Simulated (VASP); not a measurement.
**Li: single point with PBE**

Li:

```
Li
1.0
     4.82369    0.00000    0.00000
    -2.41184    4.17743    0.00000
     0.00000    0.00000    2.83472
Li
3
Direct
  0.00000 0.00000 0.00000
  0.66667 0.33333 0.50000
  0.33333 0.66667 0.50000
```

This isn't the form of Li at room conditions, which is bcc.

```json
{
  "Program": "VASP 6.6.1",
  "Task": "single point",
  "Functional": "PBE",
  "Potentials or basis": "VASP PAW PBE potentials, release 64 (Li_sv)",
  "Cutoff": "520 eV",
  "k mesh": "12 × 12 × 14",
  "Occupations": "gaussian, width 0.1 eV",
  "Spin": "no spin polarisation"
}
```

* Band gap on the k mesh: zero (an odd number of electrons rules out a gap without spin polarisation)

Levels at points of the mesh, in eV from the Fermi level:
```csv
k point,band 1,band 2,band 3,band 4,band 5,band 6,band 7,band 8,band 9
"(0.00, 0.00, 0.00)",-46.50,-46.47,-46.37,-3.65,2.17,2.17,2.22,2.22,6.21
"(0.50, 0.00, 0.00)",-46.49,-46.48,-46.37,-2.10,-2.07,0.08,3.30,8.41,8.49
"(0.00, 0.00, 0.50)",-46.48,-46.46,-46.36,-0.57,0.14,5.65,5.67,5.67,6.60
"(0.50, 0.00, 0.50)",-46.47,-46.47,-46.36,0.58,0.72,2.04,3.19,4.15,5.17
```

Wall time 76 s on 1 thread of Intel(R) Xeon(R) Platinum 8488C (Sapphire Rapids), with other jobs on the host, peak memory 0.2 GiB.
